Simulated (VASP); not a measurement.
# MgS (Immm) in VASP: a series of runs

MgS is run at these levels: LDA; tasks: single point, relaxation of the atoms.

Everything below comes from runs of VASP 6.6.1. Logs are shortened: lines on timing, memory, paths and dates and some standing lists are left out, and cuts for length are marked.

### 1 The cell of the first run

It takes space group Immm (No. 71, orthorhombic). The conventional cell has a = 3.591 Å, b = 3.636 Å, c = 5.140 Å, α = 90.00°, β = 90.00°, γ = 90.00°. Mg (site symmetry mmm) has 6 S at 2.56 to 2.57 Å within 3.4 Å. Within 3.4 Å of S (site symmetry mmm) lie 6 Mg at 2.56 to 2.57 Å.

### 2 Single point, LDA (strained cell)

Input file INCAR:

```
SYSTEM = MgS
ALGO = Normal
EDIFF = 1E-6
ENCUT = 600
GGA_COMPAT = .False.
ISIF = 2
ISMEAR = 0
LASPH = .True.
LCHARG = .True.
LELF = .True.
LREAL = .False.
LVHAR = .True.
LWAVE = .False.
NBANDS = 11
NELM = 120
PREC = Accurate
SIGMA = 0.02
```

Input file KPOINTS:

```
k-points
0
Gamma
  6 6 6
  0 0 0
```

Input file POSCAR:

```
MgS
1.0
   -0.0156961545      2.5552329666      2.5700570253
    2.5552329666     -0.0156961545      2.5700570253
    2.5395368121      2.5395368121      0.0000000000
Mg S
1 1
Direct
    0.0000000000      0.0000000000      0.0000000000
    0.5000000000      0.5000000000      0.5000000000
```

Potentials or basis: VASP PAW LDA potentials, release 64 (Mg, S).

Run with:

```bash
$ cat potpaw_LDA.64/Mg/POTCAR potpaw_LDA.64/S/POTCAR > POTCAR
$ mpirun -np 1 vasp_std > vasp.out
```

OUTCAR:

```text
SYSTEM = MgS
   EDIFF = 1E-6
   ENCUT = 600
   ISIF = 2
   ISMEAR = 0
   LASPH = .True.
   LREAL = .False.
   NELM = 120
   PREC = Accurate

 ion  position               nearest neighbor table
   1  0.000  0.000  0.000-   2 2.56   2 2.56   2 2.56   2 2.56   2 2.57   2 2.57
   2  0.500  0.500  0.500-   1 2.56   1 2.56   1 2.56   1 2.56   1 2.57   1 2.57

  LATTYP: Found a body centered orthorhombic cell.
 ALAT       =     3.5914474018
 B/A-ratio  =     1.0123614310
 C/A-ratio  =     1.4312096143

  Lattice vectors:

 A1 = (   0.0156961545,  -2.5552329666,  -2.5700570253)
 A2 = (  -0.0156961545,   2.5552329666,  -2.5700570253)
 A3 = (   2.5552329666,  -0.0156961545,   2.5700570253)

Analysis of symmetry for initial positions (statically):
=====================================================================
 Subroutine PRICEL returns:
 Original cell was already a primitive cell.

 Routine SETGRP: Setting up the symmetry group for a
 body centered orthorhombic supercell.

 Subroutine GETGRP returns: Found  8 space group operations
 (whereof  8 operations were pure point group operations)
 out of a pool of  8 trial point group operations.

The static configuration has the point symmetry D_2h.

Analysis of symmetry for dynamics (positions and initial velocities):
=====================================================================
 Subroutine PRICEL returns:
 Original cell was already a primitive cell.

 Routine SETGRP: Setting up the symmetry group for a
 body centered orthorhombic supercell.

 Subroutine GETGRP returns: Found  8 space group operations
 (whereof  8 operations were pure point group operations)
 out of a pool of  8 trial point group operations.

The dynamic configuration has the point symmetry D_2h.

 Subroutine INISYM returns: Found  8 space group operations
 (whereof  8 operations are pure point group operations),
 and found     1 'primitive' translations

----------------------------------------------------------------------------------------

                                     Primitive cell

  volume of cell :      33.5596

  direct lattice vectors                    reciprocal lattice vectors
    -0.015696155  2.555232967  2.570057025    -0.194482219  0.194482219  0.194548212
     2.555232967 -0.015696155  2.570057025     0.194482219 -0.194482219  0.194548212
     2.539536812  2.539536812  0.000000000     0.196886297  0.196886297 -0.194548212

  length of vectors
     3.624176458  3.624176458  3.591447402     0.336891190  0.336891190  0.339672541

  position of ions in fractional coordinates (direct lattice)
     0.000000000  0.000000000  0.000000000
     0.500000000  0.500000000  0.500000000

  ion indices of the primitive-cell ions
   primitive index   ion index
                 1           1
                 2           2

----------------------------------------------------------------------------------------

 KPOINTS: k-points

Automatic generation of k-mesh.
 Grid dimensions read from file:
 generate k-points for:    6    6    6

 Generating k-lattice:

  Cartesian coordinates                     Fractional coordinates (reciprocal lattice)
    -0.032413703  0.032413703  0.032424702     0.166666667  0.000000000  0.000000000
     0.032413703 -0.032413703  0.032424702     0.000000000  0.166666667  0.000000000
     0.032814383  0.032814383 -0.032424702     0.000000000  0.000000000  0.166666667

  Length of vectors
     0.056148532  0.056148532  0.056612090

  Shift w.r.t. Gamma in fractional coordinates (k-lattice)
     0.000000000  0.000000000  0.000000000

 Subroutine IBZKPT returns following result:
 ===========================================

 Found     46 irreducible k-points:

 Following reciprocal coordinates:
            Coordinates               Weight
  0.000000  0.000000  0.000000      1.000000
  0.166667  0.000000  0.000000      4.000000
  0.333333  0.000000  0.000000      4.000000
  0.500000  0.000000  0.000000      2.000000
  0.166667  0.166667  0.000000      2.000000
  0.333333  0.166667  0.000000      4.000000
[... 16 lines left out ...]
 -0.166667  0.333333  0.166667      4.000000
  0.500000  0.500000  0.166667      4.000000
 [... further k-points ...]
   k-points           NKPTS =     46   k-points in BZ     NKDIM =     46   number of bands    NBANDS=     11
   number of dos      NEDOS =    301   number of ions     NIONS =      2
   total plane-waves  NPLWV =  27000
   dimension x,y,z NGX =    30 NGY =   30 NGZ =   30
   dimension x,y,z NGXF=    60 NGYF=   60 NGZF=   60
   ions per type =               1   1
   NGX,Y,Z   is equivalent  to a cutoff of  13.76, 13.76, 13.89 a.u.
   NGXF,Y,Z  is equivalent  to a cutoff of  27.52, 27.52, 27.77 a.u.
 SYSTEM =  MgS
   PREC   = accura    normal or accurate (medium, high low for compatibility)
   ISTART =      0    job   : 0-new  1-cont  2-samecut
   ICHARG =      2    charge: 1-file 2-atom 10-const
   ISPIN  =      1    spin polarized calculation?
   LNONCOLLINEAR =      F non collinear calculations
   LSORBIT =      F    spin-orbit coupling
   LASPH  =      T    aspherical Exc in radial PAW
   ENCUT  =  600.0 eV  44.10 Ry    6.64 a.u.   7.24  7.24  7.17*2*pi/ulx,y,z
   NELM   =    120;   NELMIN=  2; NELMDL= -5     # of ELM steps
   EDIFF  = 0.1E-05   stopping-criterion for ELM
   LREAL  =      F    real-space projection
   EDIFFG = 0.1E-04   stopping-criterion for IOM
   NSW    =      0    number of steps for IOM
   IBRION =     -1    ionic relax: 0-MD 1-quasi-New 2-CG
   NFREE  =      0    steps in history (QN), initial steepest desc. (CG)
   ISIF   =      2    stress and relaxation
   ISYM   =      2    0-nonsym 1-usesym 2-fastsym
   POTIM  = 0.5000    time-step for ionic-motion
   TEBEG  =    0.0;   TEEND  =   0.0 temperature during run
   PSTRESS=    0.0 pullay stress
   NELECT =       8.0000    total number of electrons
   NUPDOWN=      -1.0000    fix difference up-down
   EMIN   =  10.00;   EMAX   =-10.00  energy-range for DOS
   EFERMI =   0.00;   METHOD = LEGACY
   ISMEAR =     0;   SIGMA  =   0.02  broadening in eV -4-tet -1-fermi 0-gaus
   EFERMI_NEDOS =   21; number of points for ismear=-14 and -15
   IALGO  =     38    algorithm
   IMIX   =      4    mixing-type and parameters
     AMIX     =   0.40;   BMIX     =  1.00
     AMIX_MAG =   1.60;   BMIX_MAG =  1.00
  volume/ion in A,a.u.               =      16.78       113.24
  Fermi-wavevector in a.u.,A,eV,Ry     =   1.015077  1.918218 14.019192  1.030382
  Thomas-Fermi vector in A             =   2.148342
   LORBIT       =      0    0 simple, 1 ext, 2 COOP (PROOUT), +10 PAW based schemes
   GGA     = CA    functional components
   LHFCALC =     F    Hartree Fock is set to
   AEXX    =    0.0000 exact exchange contribution
   IVDW    =     0    specifies the selected vdW correction
   LEPSILON=     F    determine dielectric tensor
   LRPA    =     F    only Hartree local field effects (RPA)
 non-spin polarized calculation
 Gauss-broadening in eV      SIGMA  =   0.02
  energy-cutoff  :      600.00
  volume of cell :       33.56
 maximum number of plane-waves:      1136
 NGX is ok and might be reduce to    30

 number of electron       8.0000001 magnetization

 Free energy of the ion-electron system (eV)
  ---------------------------------------------------
  ext. energy  EPLUGINS =         0.00000000
  ---------------------------------------------------
  free energy    TOTEN  =        -9.58823597 eV

  energy without entropy =       -9.58823597  energy(sigma->0) =       -9.58823597

 E-fermi :   4.2459     XC(G=0): -10.1873

 val. band max:        4.0812508350   @ k =   0.0000   0.0000   0.0000
 cond. band min:       6.6760586610   @ k =   0.5000  -0.0000   0.5000
 fundamental gap:      2.5948078260
 Fermi energy:         4.2458703635

 k-point     1 :       0.0000    0.0000    0.0000
  band No.  band energies     occupation
      1      -8.8968      2.00000
      2       3.9617      2.00000
      3       4.0457      2.00000
      4       4.0813      2.00000
      5       7.9073      0.00000
      6      11.7429      0.00000
      7      11.7914      0.00000
      8      11.9587      0.00000
      9      14.3004      0.00000
     10      14.3856      0.00000
     11      16.4864      0.00000

 k-point     2 :       0.1667    0.0000    0.0000
  band No.  band energies     occupation
      1      -8.6108      2.00000
      2       2.2665      2.00000
      3       3.8317      2.00000
      4       3.8973      2.00000
      5       8.9744      0.00000
      6      11.5816      0.00000
      7      12.0805      0.00000
      8      12.2459      0.00000
      9      13.5799      0.00000
     10      13.7057      0.00000
     11      16.5557      0.00000

 k-point     3 :       0.3333    0.0000    0.0000
  band No.  band energies     occupation
      1      -7.9105      2.00000
      2      -0.0907      2.00000
      3       3.5120      2.00000
      4       3.5812      2.00000
      5       8.7759      0.00000
      6      11.2367      0.00000
      7      11.3811      0.00000
      8      13.5895      0.00000
      9      15.4743      0.00000
     10      15.6271      0.00000
     11      15.6287      0.00000

 k-point     4 :       0.5000    0.0000    0.0000
  band No.  band energies     occupation
      1      -7.4514      2.00000
      2      -1.1626      2.00000
      3       3.3725      2.00000
      4       3.4426      2.00000
      5       8.5160      0.00000
      6      10.8029      0.00000
      7      10.9482      0.00000
      8      14.4077      0.00000
      9      16.2279      0.00000
     10      18.5017      0.00000
     11      18.6266      0.00000
[... 239 lines left out ...]
 k-point    22 :      -0.3333    0.3333    0.1667
  band No.  band energies     occupation
      1      -7.1042      2.00000
      2      -0.2120      2.00000
      3       1.1012      2.00000
      4       2.3185      2.00000
      5       9.3696      0.00000
      6      10.7944      0.00000
      7      12.6980      0.00000
      8      12.9543      0.00000
      9      16.3145      0.00000
     10      18.1304      0.00000
     11      19.9932      0.00000

 k-point    23 :      -0.1667    0.3333    0.1667
  band No.  band energies     occupation
      1      -7.4212      2.00000
      2       0.0757      2.00000
      3       1.6332      2.00000
      4       2.7025      2.00000
      5       9.3251      0.00000
      6      10.5424      0.00000
      7      11.4683      0.00000
      8      13.9965      0.00000
      9      15.6607      0.00000
     10      18.8741      0.00000
     11      19.4909      0.00000

 k-point    24 :       0.5000    0.5000    0.1667
  band No.  band energies     occupation
      1      -7.1486      2.00000
      2      -0.1596      2.00000
      3       1.5579      2.00000
      4       2.3894      2.00000
      5       7.5568      0.00000
      6       9.6088      0.00000
      7      14.1931      0.00000
      8      14.3208      0.00000
      9      17.1021      0.00000
     10      18.9297      0.00000
     11      20.2963      0.00000

 [... further k-points ...]
[... 5 lines left out ...]
  --------------------------------------------------------------------------------------
  -------------------------------------------------------------------------------------
  Total        0.0310960      0.0310960     -0.1212379      0.1492502      0.0000000      0.0000000
  in kB        1.4845618      1.4845618     -5.7880436      7.1253829      0.0000000      0.0000000
  external PRESSURE =      -0.9396400 kB  Pullay stress =       0.0000000 kB

 VOLUME and BASIS-vectors are now :
 -----------------------------------------------------------------------------
  energy-cutoff  :      600.00
  volume of cell :       33.56
      direct lattice vectors                 reciprocal lattice vectors
    -0.015696155  2.555232967  2.570057025    -0.194482219  0.194482219  0.194548212
     2.555232967 -0.015696155  2.570057025     0.194482219 -0.194482219  0.194548212
     2.539536812  2.539536812  0.000000000     0.196886297  0.196886297 -0.194548212

 POSITION                                       TOTAL-FORCE (eV/Angst)
 -----------------------------------------------------------------------------------
      0.00000      0.00000      0.00000         0.000000     -0.000000      0.000000
      2.53954      2.53954      2.57006        -0.000000      0.000000      0.000000
 -----------------------------------------------------------------------------------
    total drift:                               -0.000000     -0.000000      0.000000

  FREE ENERGIE OF THE ION-ELECTRON SYSTEM (eV)
  ---------------------------------------------------
  free  energy   TOTEN  =        -9.5882359720 eV

  energy  without entropy=       -9.5882359720  energy(sigma->0) =       -9.58823597
```

Run time: 24 s. Hardware: 1 thread of Intel Xeon (Emerald Rapids), shared host; peak memory 0.16 GiB.

Results:

```
Free energy            : -9.5882 eV
Pressure               : -0.1 GPa
Band gap on the k mesh : 2.59 eV (least direct gap 3.83 eV)
```

Stress tensor (GPa, compression positive):
```
 0.15  0.71  0.00
 0.71  0.15  0.00
 0.00  0.00 -0.58
```

Levels at points of the mesh, in eV from the valence-band top:
```csv
k point,band 1,band 2,band 3,band 4,band 5,band 6,band 7,band 8,band 9
"(0.00, 0.00, 0.00)",-12.98,-0.12,-0.04,0.00,3.83,7.66,7.71,7.88,10.22
"(0.50, 0.00, 0.00)",-11.53,-5.24,-0.71,-0.64,4.43,6.72,6.87,10.33,12.15
"(0.50, 0.50, 0.00)",-11.11,-4.57,-1.94,-1.77,2.62,4.07,12.18,12.83,13.54
"(0.00, 0.00, 0.50)",-11.50,-5.20,-0.75,-0.72,4.35,6.69,6.70,10.29,12.19
"(0.50, 0.00, 0.50)",-11.09,-4.56,-1.91,-1.86,2.59,4.04,12.22,12.84,13.44
```

Caveat: the cell differs from its parent crystal (strained cell).

### 3 Relaxation of the atoms, LDA (strained cell)

Input file INCAR:

```
PREC = Accurate
ENCUT = 520
EDIFF = 1E-7
ISMEAR = 0
SIGMA = 0.02
LREAL = False
LASPH = True
NELM = 120
ALGO = Normal
ISIF = 2
LWAVE = False
LCHARG = False
GGA = CA
IBRION = 2
NSW = 60
EDIFFG = -0.002
GGA_COMPAT = False
NELMIN = 4
```

Input file KPOINTS:

```
Automatic mesh
0
Gamma
  6 6 6
```

Input file POSCAR:

```
MgS
1.0
   -0.0158953049      2.5554321170      2.5702975091
    2.5554321170     -0.0158953049      2.5702975091
    2.5395368121      2.5395368121      0.0000000000
Mg S
1 1
Direct
    0.0000000000      0.0000000000      0.0000000000
    0.5000000000      0.5000000000      0.5000000000
```

Potentials or basis: VASP PAW LDA potentials, release 64 (Mg, S).

Run with:

```bash
$ cat potpaw_LDA.64/Mg/POTCAR potpaw_LDA.64/S/POTCAR > POTCAR
$ mpirun -np 1 vasp_std > vasp.out
```

Run time: 8.6 s. Hardware: 1 thread of Intel Xeon 8481C, shared host; peak memory 0.15 GiB.

The run converged. Its results:

```yaml
Free_energy: -9.5878 eV
Pressure_after_relaxing: -0.1 GPa
Band_gap_on_the_k_mesh: 2.59 eV (least direct gap 3.82 eV)
```

Stress tensor (GPa, compression positive):
```
 0.11  0.72  0.00
 0.72  0.11  0.00
 0.00  0.00 -0.62
```

Final structure:
```cif
data_structure
_symmetry_space_group_name_H-M 'P 1'
_symmetry_Int_Tables_number 1
_cell_length_a 3.6245
_cell_length_b 3.6245
_cell_length_c 3.5914
_cell_angle_alpha 60.301
_cell_angle_beta 60.301
_cell_angle_gamma 60.218
_cell_volume 33.57
loop_
_atom_site_label
_atom_site_type_symbol
_atom_site_fract_x
_atom_site_fract_y
_atom_site_fract_z
_atom_site_occupancy
Mg1 Mg 0.00000 0.00000 0.00000 1
S1 S 0.50000 0.50000 0.50000 1
```

Levels at points of the mesh, in eV from the valence-band top:
```tsv
k point	band 1	band 2	band 3	band 4	band 5	band 6	band 7	band 8
(0.00, 0.00, 0.00)	-12.98	-0.12	-0.04	0.00	3.82	7.66	7.71	7.88
(0.50, 0.00, 0.00)	-11.53	-5.24	-0.71	-0.64	4.43	6.72	6.87	10.32
(0.50, 0.50, 0.00)	-11.11	-4.57	-1.94	-1.77	2.62	4.07	12.18	12.83
(0.00, 0.00, 0.50)	-11.50	-5.20	-0.75	-0.72	4.35	6.68	6.70	10.28
(0.50, 0.00, 0.50)	-11.09	-4.56	-1.91	-1.86	2.59	4.04	12.22	12.84
```

Caveat: the cell differs from its parent crystal (strained cell). A k mesh can miss the band edges.

### 4 Single point, LDA

Input file INCAR:

```
SYSTEM = MgS
PREC = Accurate
ENCUT = 600
EDIFF = 1E-6
ISMEAR = 0
SIGMA = 0.01
LREAL = .False.
LASPH = .True.
NELM = 120
ALGO = Normal
ISIF = 2
LWAVE = .False.
LCHARG = .False.
NBANDS = 11
GGA_COMPAT = .False.
```

Input file KPOINTS:

```
Automatic mesh
0
Gamma
  6 6 6
  0 0 0
```

POSCAR is that of step 3.

Run with:

```bash
$ cat potpaw_LDA.64/Mg/POTCAR potpaw_LDA.64/S/POTCAR > POTCAR
$ mpirun -np 1 vasp_std > vasp.out
```

Run time: 18 s. Hardware: 1 thread of Intel Xeon 8481C, shared host; peak memory 0.16 GiB.

It converged, with:

```yaml
Free_energy: -9.5882 eV
Pressure: -0.1 GPa
Band_gap_on_the_k_mesh: 2.59 eV (least direct gap 3.82 eV)
```

Stress tensor (GPa, compression positive):
```
 0.13  0.72  0.00
 0.72  0.13  0.00
 0.00  0.00 -0.60
```

Levels at points of the mesh, in eV from the valence-band top:
| k point | band 1 | band 2 | band 3 | band 4 | band 5 | band 6 | band 7 | band 8 |
| --- | --- | --- | --- | --- | --- | --- | --- | --- |
| (0.00, 0.00, 0.00) | -12.98 | -0.12 | -0.04 | 0.00 | 3.82 | 7.66 | 7.71 | 7.88 |
| (0.50, 0.00, 0.00) | -11.53 | -5.24 | -0.71 | -0.64 | 4.43 | 6.72 | 6.87 | 10.32 |
| (0.50, 0.50, 0.00) | -11.11 | -4.57 | -1.94 | -1.77 | 2.62 | 4.07 | 12.18 | 12.83 |
| (0.00, 0.00, 0.50) | -11.50 | -5.20 | -0.75 | -0.72 | 4.35 | 6.68 | 6.70 | 10.28 |
| (0.50, 0.00, 0.50) | -11.09 | -4.56 | -1.91 | -1.86 | 2.59 | 4.04 | 12.22 | 12.84 |

### 5 The runs side by side

| task | cell | cutoff (eV) | smearing | gap on the mesh (eV) | pressure (GPa) |
| --- | --- | --- | --- | --- | --- |
| single point | as given | 600 | gaussian 0.02 eV | 2.59 | -0.1 |
| relaxation of the atoms | atoms relaxed | 520 | gaussian 0.02 eV | 2.59 | -0.1 |
| single point | as given | 600 | gaussian 0.01 eV | 2.59 | -0.1 |

Alike in all rows: level LDA; potentials or basis VASP PAW LDA potentials, release 64 (Mg, S); no spin polarisation; k mesh 6 × 6 × 6.

Total energies depend on the potentials used, so only differences within one code and one set of settings carry meaning.
